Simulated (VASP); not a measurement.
# Lu3HgH4 in VASP: notebook

Lu3HgH4 is run at these levels: PBE; tasks: single point.

Program: VASP 6.6.1. These are calculated values, not measurements. Logs are shortened: lines on timing, memory, paths and dates and some standing lists are left out, and cuts for length are marked.

**1. The cell of the first run**

The typed cell holds 8 atoms: a = 6.032 Å, b = 6.032 Å, c = 3.629 Å, α = 90.00°, β = 90.00°, γ = 90.00°.

The cell was generated, and may not be a known phase.

**2. Single point, PBE**

Input file INCAR:

```
SYSTEM = Lu3HgH4
ALGO     = Normal         ! electronic algorithm
EDIFF    = 1E-6           ! SCF threshold, eV
ENCUT    = 600            ! plane-wave cutoff, eV
GGA      = PE             ! functional
GGA_COMPAT= .FALSE.      
ISIF     = 2              ! what is computed and relaxed
ISMEAR   = 0              ! smearing method
LASPH    = .TRUE.         ! aspherical terms in the spheres
LCHARG   = .FALSE.        ! write CHGCAR
LREAL    = .FALSE.        ! projectors in reciprocal space
LWAVE    = .FALSE.        ! write WAVECAR
NBANDS   = 56             ! bands
NELM     = 120            ! most SCF steps
PREC     = Accurate       ! precision mode
SIGMA    = 0.2            ! smearing width, eV
```

Input file KPOINTS:

```
k-points
0
G
  3 3 3
  0 0 0
```

Input file POSCAR:

```
Lu3HgH4
1.0
    6.0324520265      0.0000000000      0.0000000000
    0.0000000000      6.0324520265      0.0000000000
    0.0000000000      0.0000000000      3.6287285704
Lu Hg H
3 1 4
Direct
    0.5000000000      0.5000000000      0.0000000000
    0.0000000000      0.5000000000      0.4991786838
    0.5000000000      0.0000000000      0.5008213162
    0.0000000000      0.0000000000      0.5000000000
    0.3215283822      0.0000000000      0.0011877569
    0.6784716178      0.0000000000      0.0011877569
    0.0000000000      0.6784716178      0.9988122431
    0.0000000000      0.3215283822      0.9988122431
```

Potentials or basis: VASP PAW PBE potentials, release 64 (Lu, Hg, H).

On the command line:

```
$ cat potpaw_PBE.64/Lu/POTCAR potpaw_PBE.64/Hg/POTCAR potpaw_PBE.64/H/POTCAR > POTCAR
$ mpirun -np 1 vasp_std > vasp.out
```

OUTCAR:

```text
SYSTEM = Lu3HgH4
   EDIFF = 1E-6
   ENCUT = 600
   GGA = PE
   ISIF = 2
   ISMEAR = 0
   LASPH = .TRUE.
   LREAL = .FALSE.
   NELM = 120
   PREC = Accurate

 ion  position               nearest neighbor table
   1  0.500  0.500  0.000-   2 3.52   3 3.52   3 3.52   2 3.52   3 3.52   3 3.52   2 3.52   2 3.52

   2  0.000  0.500  0.499-   7 2.11   8 2.11   7 2.11   8 2.11   4 3.02   4 3.02   1 3.52   1 3.52
                             1 3.52   1 3.52
   3  0.500  0.000  0.501-   5 2.11   6 2.11   5 2.11   6 2.11   4 3.02   4 3.02   1 3.52   1 3.52
                             1 3.52   1 3.52
   4  0.000  0.000  0.500-   2 3.02   3 3.02   2 3.02   3 3.02
   5  0.322  0.000  0.001-   3 2.11   3 2.11
   6  0.678  0.000  0.001-   3 2.11   3 2.11
   7  0.000  0.678  0.999-   2 2.11   2 2.11
   8  0.000  0.322  0.999-   2 2.11   2 2.11

  LATTYP: Found a simple tetragonal cell.
 ALAT       =     6.0324520265
 C/A-ratio  =     0.6015345923

  Lattice vectors:

 A1 = (   6.0324520265,   0.0000000000,   0.0000000000)
 A2 = (   0.0000000000,   6.0324520265,   0.0000000000)
 A3 = (   0.0000000000,   0.0000000000,   3.6287285704)

Analysis of symmetry for initial positions (statically):
=====================================================================
 Subroutine PRICEL returns:
 Original cell was already a primitive cell.

 Routine SETGRP: Setting up the symmetry group for a
 simple tetragonal supercell.

 Subroutine GETGRP returns: Found  8 space group operations
 (whereof  8 operations were pure point group operations)
 out of a pool of 16 trial point group operations.

The static configuration has the point symmetry D_2d.

Analysis of symmetry for dynamics (positions and initial velocities):
=====================================================================
 Subroutine PRICEL returns:
 Original cell was already a primitive cell.

 Routine SETGRP: Setting up the symmetry group for a
 simple tetragonal supercell.

 Subroutine GETGRP returns: Found  8 space group operations
 (whereof  8 operations were pure point group operations)
 out of a pool of 16 trial point group operations.

The dynamic configuration has the point symmetry D_2d.

 Subroutine INISYM returns: Found  8 space group operations
 (whereof  8 operations are pure point group operations),
 and found     1 'primitive' translations

----------------------------------------------------------------------------------------
[... 91 lines left out ...]
   NFREE  =      0    steps in history (QN), initial steepest desc. (CG)
   ISIF   =      2    stress and relaxation
   ISYM   =      2    0-nonsym 1-usesym 2-fastsym
   POTIM  = 0.5000    time-step for ionic-motion
   TEBEG  =    0.0;   TEEND  =   0.0 temperature during run
   PSTRESS=    0.0 pullay stress
   NELECT =      91.0000    total number of electrons
   NUPDOWN=      -1.0000    fix difference up-down
   EMIN   =  10.00;   EMAX   =-10.00  energy-range for DOS
   EFERMI =   0.00;   METHOD = LEGACY
   ISMEAR =     0;   SIGMA  =   0.20  broadening in eV -4-tet -1-fermi 0-gaus
   EFERMI_NEDOS =   21; number of points for ismear=-14 and -15
   IALGO  =     38    algorithm
   IMIX   =      4    mixing-type and parameters
     AMIX     =   0.40;   BMIX     =  1.00
     AMIX_MAG =   1.60;   BMIX_MAG =  1.00
  volume/ion in A,a.u.               =      16.51       111.39
  Fermi-wavevector in a.u.,A,eV,Ry     =   1.446021  2.732583 28.449459  2.090976
  Thomas-Fermi vector in A             =   2.564137
   LORBIT       =      0    0 simple, 1 ext, 2 COOP (PROOUT), +10 PAW based schemes
   GGA     = PE    functional components
   LHFCALC =     F    Hartree Fock is set to
   AEXX    =    0.0000 exact exchange contribution
   IVDW    =     0    specifies the selected vdW correction
   LEPSILON=     F    determine dielectric tensor
   LRPA    =     F    only Hartree local field effects (RPA)
 non-spin polarized calculation
 Gauss-broadening in eV      SIGMA  =   0.20
  energy-cutoff  :      600.00
  volume of cell :      132.05
 maximum number of plane-waves:      4437
   NGX = 25   NGY = 25   NGZ = 15

 number of electron      91.0000012 magnetization

 Free energy of the ion-electron system (eV)
  ---------------------------------------------------
  ext. energy  EPLUGINS =         0.00000000
  ---------------------------------------------------
  free energy    TOTEN  =       -26.87845557 eV

  energy without entropy =      -26.76757747  energy(sigma->0) =      -26.82301652

 E-fermi :   1.9835     XC(G=0): -10.2825

 val. band max:        1.9769920835   @ k =   0.3333   0.0000   0.3333
 cond. band min:       1.9958400864   @ k =   0.3333   0.3333   0.0000
 fundamental gap:      0.0188480028
 Fermi energy:         1.9834643593

 k-point     1 :       0.0000    0.0000    0.0000
  band No.  band energies     occupation
      1     -55.0908      2.00000
      2     -54.2283      2.00000
      3     -54.2276      2.00000
      4     -25.8070      2.00000
      5     -25.8070      2.00000
      6     -25.5152      2.00000
[... 343 lines left out ...]
     55       6.0190      0.00000
     56       6.4604      0.00000

------------------------ aborting loop because EDIFF is reached ----------------------------------------

  FORCE on cell =-STRESS in cart. coord.  units (eV):
  Direction    XX          YY          ZZ          XY          YZ          ZX
  --------------------------------------------------------------------------------------
  -------------------------------------------------------------------------------------
  Total        0.4559044      0.4559044      0.1984628      0.0000000      0.0000000      0.0000000
  in kB        5.5314903      5.5314903      2.4079498      0.0000000      0.0000000      0.0000000
  external PRESSURE =       4.4903101 kB  Pullay stress =       0.0000000 kB

 VOLUME and BASIS-vectors are now :
 -----------------------------------------------------------------------------
  energy-cutoff  :      600.00
  volume of cell :      132.05
      direct lattice vectors                 reciprocal lattice vectors
     6.032452026  0.000000000  0.000000000     0.165770071  0.000000000  0.000000000
     0.000000000  6.032452026  0.000000000     0.000000000  0.165770071  0.000000000
     0.000000000  0.000000000  3.628728570     0.000000000  0.000000000  0.275578617

 POSITION                                       TOTAL-FORCE (eV/Angst)
 -----------------------------------------------------------------------------------
      3.01623      3.01623      0.00000         0.000000      0.000000     -0.000000
      0.00000      3.01623      1.81138         0.000000      0.000000     -0.006930
      3.01623      0.00000      1.81734         0.000000      0.000000      0.006930
      0.00000      0.00000      1.81436         0.000000      0.000000     -0.000000
      1.93960      0.00000      0.00431         0.003949      0.000000     -0.007396
      4.09285      0.00000      0.00431        -0.003949      0.000000     -0.007396
      0.00000      4.09285      3.62442         0.000000     -0.003949      0.007396
      0.00000      1.93960      3.62442        -0.000000      0.003949      0.007396
 -----------------------------------------------------------------------------------
    total drift:                                0.000000      0.000000     -0.000000

  FREE ENERGIE OF THE ION-ELECTRON SYSTEM (eV)
  ---------------------------------------------------
  free  energy   TOTEN  =       -26.8784555664 eV

  energy  without entropy=      -26.7675774702  energy(sigma->0) =      -26.82301652
```

Run time: 92 s. Hardware: 1 thread of Intel Xeon 8481C, shared host; peak memory 0.27 GiB.

What came out:

* Free energy: -26.8785 eV
* Pressure: 0.4 GPa
* Largest force: 0.008 eV/Å
* Band gap on the k mesh: zero (an odd number of electrons rules out a gap without spin polarisation)

Forces in eV/Å, atoms in the order of the input:
```
Lu   0.000  0.000  0.000
Lu   0.000  0.000 -0.007
Lu   0.000  0.000  0.007
Hg   0.000  0.000  0.000
H    0.004  0.000 -0.007
H   -0.004  0.000 -0.007
H    0.000 -0.004  0.007
H    0.000  0.004  0.007
```

Stress tensor (GPa, compression positive):
```
0.55 0.00 0.00
0.00 0.55 0.00
0.00 0.00 0.24
```

Caveat: the k points lie up to 0.58 Å⁻¹ apart, too coarse for converged energies and pressures of a metal; spin-orbit coupling is left out, which moves the levels of the heavy elements; an odd number of electrons without spin polarisation forces a metal; a magnetic or distorted state may lie lower.

**3. Single point, PBE**

This run uses another cell than the first one, of 17.76 Å³/atom.

Input file INCAR:

```
SYSTEM = Lu3HgH4
PREC     = Accurate       ! precision mode
ENCUT    = 600            ! plane-wave cutoff, eV
EDIFF    = 1E-6           ! SCF threshold, eV
ISMEAR   = 0              ! smearing method
SIGMA    = 0.2            ! smearing width, eV
LREAL    = .False.        ! projectors in reciprocal space
LASPH    = .True.         ! aspherical terms in the spheres
NELM     = 120            ! most SCF steps
ALGO     = Normal         ! electronic algorithm
ISIF     = 2              ! what is computed and relaxed
LWAVE    = .False.        ! write WAVECAR
LCHARG   = .False.        ! write CHGCAR
GGA      = PE             ! functional
NBANDS   = 56             ! bands
GGA_COMPAT= .False.
```

Input file KPOINTS:

```
Automatic mesh
0
Gamma
  3 3 3
  0 0 0
```

Input file POSCAR:

```
Lu3HgH4
1.0
    4.7137131589      0.0000000000      0.0000000000
    0.0000000000      4.7137131589      0.0000000000
    0.0000000000      0.0000000000      6.3962788899
Lu Hg H
3 1 4
Direct
    0.0000000000      0.0000000000      0.2605473754
    0.0000000000      0.0000000000      0.7394526246
    0.5000000000      0.5000000000      0.5000000000
    0.5000000000      0.5000000000      0.0000000000
    0.2036796467      0.2036796467      0.5000000000
    0.7963203533      0.7963203533      0.5000000000
    0.7963203533      0.2036796467      0.5000000000
    0.2036796467      0.7963203533      0.5000000000
```

Potentials or basis: VASP PAW PBE potentials, release 64 (Lu, Hg, H).

On the command line:

```
$ cat potpaw_PBE.64/Lu/POTCAR potpaw_PBE.64/Hg/POTCAR potpaw_PBE.64/H/POTCAR > POTCAR
$ mpirun -np 1 vasp_std > vasp.out
```

It took 1.8 min on 1 thread of Intel Xeon 8481C, shared host; peak memory 0.31 GiB.

The run converged. Its results:

```yaml
Free_energy: -28.5362 eV
Pressure: 0.3 GPa
Largest_force: 0.050 eV/Å
Band_gap_on_the_k_mesh: zero (an odd number of electrons rules out a gap without spin polarisation)
```

Forces on the atoms (eV/Å):
```
Lu   0.000  0.000 -0.050
Lu   0.000  0.000  0.050
Lu   0.000  0.000  0.000
Hg   0.000  0.000  0.000
H   -0.003 -0.003  0.000
H    0.003  0.003  0.000
H    0.003 -0.003  0.000
H   -0.003  0.003  0.000
```

Stress tensor (GPa, compression positive):
```
0.19 0.00 0.00
0.00 0.19 0.00
0.00 0.00 0.50
```

Levels at points of the mesh, in eV from the Fermi level:
```csv
k point,band 43,band 44,band 45,band 46,band 47,band 48,band 49,band 50
"(0.00, 0.00, 0.00)",-3.16,-1.60,-0.88,-0.65,1.45,1.45,1.90,2.24
```

Caveat: the k points lie up to 0.44 Å⁻¹ apart, too coarse for converged energies and pressures of a metal; spin-orbit coupling is left out, which moves the levels of the heavy elements; an odd number of electrons without spin polarisation forces a metal; a magnetic or distorted state may lie lower.

The gap in the log of VASP goes by the Fermi energy; the results here count the filled bands.